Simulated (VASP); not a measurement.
# Ni2N (P1) in VASP: notebook, part 2 of 2

VASP 6.6.1. Earlier steps stand in the parts before.

**3. Single point, PBE+U, collinear spin, ferromagnetic start**

INCAR

```
SYSTEM = Ni2N
PREC = Accurate ; ENCUT = 600
EDIFF = 1E-6 ; ISMEAR = -1
SIGMA = 0.15 ; LREAL = .False.
LASPH = .True. ; NELM = 200
ALGO = Normal ; ISIF = 2
LWAVE = .False. ; LCHARG = .True.
ISPIN = 2 ; MAGMOM = 0 0.8 0.8
LORBIT = 11 ; LMAXMIX = 4
LDAU = .True. ; LDAUTYPE = 2
LDAUL = -1 2 ; LDAUU = 0 6
LDAUJ = 0 0 ; LDAUPRINT = 1
GGA = PE ; LELF = .True.
LVHAR = .True. ; NBANDS = 24
GGA_COMPAT = .False.
```

KPOINTS

```
Automatic mesh
0
Gamma
  3 3 3
  0 0 0
```

POSCAR

```
Ni2N
1.0
    2.9069400000      0.0353770000      0.1093870000
   -1.4228330000      2.4322780000     -0.0353580000
    0.1786280000      0.0364600000      4.6800530000
N Ni
1 2
Direct
    0.4670610000      0.2991790000      0.1137510000
    0.8108850000      1.0420830000      0.4041760000
    1.1310550000      0.5800810000      0.8533160000
```

Potentials or basis: VASP PAW PBE potentials, release 64 (N, Ni).

Run with:

```sh
$ cat potpaw_PBE.64/N/POTCAR potpaw_PBE.64/Ni/POTCAR > POTCAR
$ mpirun -np 1 vasp_std > vasp.out
```

OUTCAR:

```text
SYSTEM = Ni2N
   PREC = Accurate
   ENCUT = 600
   EDIFF = 1E-6
   ISMEAR = -1
   LREAL = .False.
   LASPH = .True.
   NELM = 200
   ISIF = 2
   ISPIN = 2
   LORBIT = 11
   GGA = PE

 ion  position               nearest neighbor table
   1  0.467  0.299  0.114-   3 2.01   3 2.02   2 2.08   2 2.09   3 2.16   2 2.29
   2  0.811  0.042  0.404-   1 2.08   1 2.09   1 2.29   3 2.52   3 2.64   3 2.87   3 2.94
   3  0.131  0.580  0.853-   1 2.01   1 2.02   1 2.16   2 2.52   2 2.64   2 2.87   2 2.94

  LATTYP: Found a triclinic cell.
 ALAT       =     2.9092124727
 B/A-ratio  =     0.9686809445
 C/A-ratio  =     1.6099211214
 COS(alpha) =     0.0250744695
 COS(beta)  =     0.0757756026
 COS(gamma) =     0.4944730080

  Lattice vectors:

 A1 = (  -2.9069400000,  -0.0353770000,  -0.1093870000)
 A2 = (  -1.4228330000,   2.4322780000,  -0.0353580000)
 A3 = (  -0.1786280000,  -0.0364600000,  -4.6800530000)

Analysis of symmetry for initial positions (statically):
=====================================================================
 Subroutine PRICEL returns:
 Original cell was already a primitive cell.

 Routine SETGRP: Setting up the symmetry group for a
 triclinic supercell.

 Subroutine GETGRP returns: Found  1 space group operations
 (whereof  1 operations were pure point group operations)
 out of a pool of  2 trial point group operations.

The static configuration has the point symmetry C_1 .

Analysis of symmetry for dynamics (positions and initial velocities):
=====================================================================
 Subroutine PRICEL returns:
 Original cell was already a primitive cell.

 Routine SETGRP: Setting up the symmetry group for a
 triclinic supercell.

 Subroutine GETGRP returns: Found  1 space group operations
 (whereof  1 operations were pure point group operations)
 out of a pool of  2 trial point group operations.

The dynamic configuration has the point symmetry C_1 .

Analysis of structural, dynamic, and magnetic symmetry:
[... 216 lines left out ...]

  energy without entropy =      -11.55934386  energy(sigma->0) =      -11.60589350

 E-fermi :   6.5759     XC(G=0): -12.1220

 val. band max:        6.5588672334   @ k =  -0.3333   0.3333  -0.0000
 cond. band min:       6.6446982327   @ k =   0.3333   0.3333   0.0000
 fundamental gap:      0.0858309993
 Fermi energy:         6.5758628914

 spin component 1

 k-point     1 :       0.0000    0.0000    0.0000
  band No.  band energies     occupation
      1      -8.4118      1.00000
      2       0.2658      1.00000
      3       1.1451      1.00000
      4       1.7396      1.00000
      5       1.8316      1.00000
      6       2.3440      1.00000
[... 367 lines left out ...]
     23      26.6788      0.00000
     24      27.9990      0.00000
 Fermi energy:         6.5758628914

 spin component 2

 k-point     1 :       0.0000    0.0000    0.0000
  band No.  band energies     occupation
      1      -8.9729      1.00000
      2       0.3790      1.00000
      3       2.4882      1.00000
      4       2.6232      1.00000
      5       3.0059      1.00000
      6       3.2692      1.00000
[... 367 lines left out ...]
     23      26.9593      0.00000
     24      28.1939      0.00000

------------------------ aborting loop because EDIFF is reached ----------------------------------------

  FORCE on cell =-STRESS in cart. coord.  units (eV):
  Direction    XX          YY          ZZ          XY          YZ          ZX
  --------------------------------------------------------------------------------------
  -------------------------------------------------------------------------------------
  Total       -3.3794793     -2.6433388     -3.1175044     -0.2953778     -0.5449242      0.4060185
  in kB     -162.7149032   -127.2712692   -150.1013575    -14.2218257    -26.2369676     19.5489467
  external PRESSURE =    -146.6958433 kB  Pullay stress =       0.0000000 kB

 VOLUME and BASIS-vectors are now :
 -----------------------------------------------------------------------------
  energy-cutoff  :      600.00
  volume of cell :       33.28
      direct lattice vectors                 reciprocal lattice vectors
     2.906940000  0.035377000  0.109387000     0.342121313  0.199921521 -0.014615558
    -1.422833000  2.432278000 -0.035358000    -0.004855670  0.408253205 -0.002995170
     0.178628000  0.036460000  4.680053000    -0.008033095 -0.001588401  0.213991775

 POSITION                                       TOTAL-FORCE (eV/Angst)
 -----------------------------------------------------------------------------------
      0.95236      0.74836      0.57287         0.066805     -0.145443     -0.166771
      2.36951      0.14578      1.97878         0.010838     -0.388282     -0.949735
     -0.29196      1.44667      3.98739        -0.077643      0.533725      1.116505
 -----------------------------------------------------------------------------------
    total drift:                                0.000244     -0.000055      0.000776

  FREE ENERGIE OF THE ION-ELECTRON SYSTEM (eV)
  ---------------------------------------------------
  free  energy   TOTEN  =       -11.6524431365 eV

  energy  without entropy=      -11.5593438647  energy(sigma->0) =      -11.60589350

 total charge

# of ion       s       p       d       tot
------------------------------------------
    1        1.280   2.251   0.000   3.531
    2        0.375   0.351   8.456   9.183
    3        0.405   0.412   8.401   9.219
--------------------------------------------------
tot          2.061   3.014  16.858  21.933

 magnetization (x)

# of ion       s       p       d       tot
------------------------------------------
    1        0.001  -0.374   0.000  -0.373
    2       -0.003  -0.017   0.864   0.844
    3        0.003  -0.023   1.066   1.047
--------------------------------------------------
tot          0.002  -0.414   1.931   1.519
```

stdout:

```text
POSCAR found type information on POSCAR N Ni
 POSCAR found :  2 types and       3 ions
 scaLAPACK will be used
 LDA part: xc-table for (Slater+PW92), standard interpolation
 POSCAR, INCAR and KPOINTS ok, starting setup
 FFT: planning ... GRIDC
 FFT: planning ... GRID_SOFT
 FFT: planning ... GRID
 WAVECAR not read
 entering main loop
```

Run time: 59 s. Hardware: 1 thread of Intel Xeon 8481C, shared host; peak memory 0.18 GiB.

What came out:

```yaml
Free_energy: -11.6524 eV
Pressure: -14.7 GPa
Largest_force: 1.240 eV/Å
Net_moment: 1.35 μB per cell
Site_moments: N -0.37; Ni +0.84, +1.05 μB
Valence_electrons_inside_the_program's_atomic_spheres: N 3.53; Ni 9.18, 9.22
```

Forces on the atoms (eV/Å):
```
N    0.067 -0.145 -0.167
Ni   0.011 -0.388 -0.950
Ni  -0.078  0.534  1.117
```

Levels at points of the mesh, in eV from the Fermi level:
Spin up:
| k point | band 9 | band 10 | band 11 | band 12 | band 13 | band 14 | band 15 | band 16 | band 17 | band 18 |
| --- | --- | --- | --- | --- | --- | --- | --- | --- | --- | --- |
| (0.00, 0.00, 0.00) | -3.69 | -3.57 | -2.92 | -2.62 | -1.91 | 1.42 | 1.57 | 8.53 | 8.75 | 15.91 |
Spin down:
```csv
k point,band 10,band 11,band 12,band 13,band 14,band 15
"(0.00, 0.00, 0.00)",-1.72,-1.59,-0.95,1.79,2.15,3.95
```

Eigenvalues of the final occupation matrices:
```
    site  spin  trace               eigenvalues
site 2 d     1   4.67  0.86 0.94 0.96 0.96 0.96
site 2 d     2   3.81  0.11 0.84 0.95 0.96 0.96
site 3 d     1   4.75  0.91 0.94 0.96 0.97 0.97
site 3 d     2   3.68  0.19 0.61 0.96 0.96 0.96
```

Caveat: the k points lie up to 0.85 Å⁻¹ apart, too coarse for converged energies, forces and pressures; forces of over 1 eV/Å act on the atoms, so gaps and moduli don't describe the material at rest. The state reached can hang on the start; a lower one may exist.
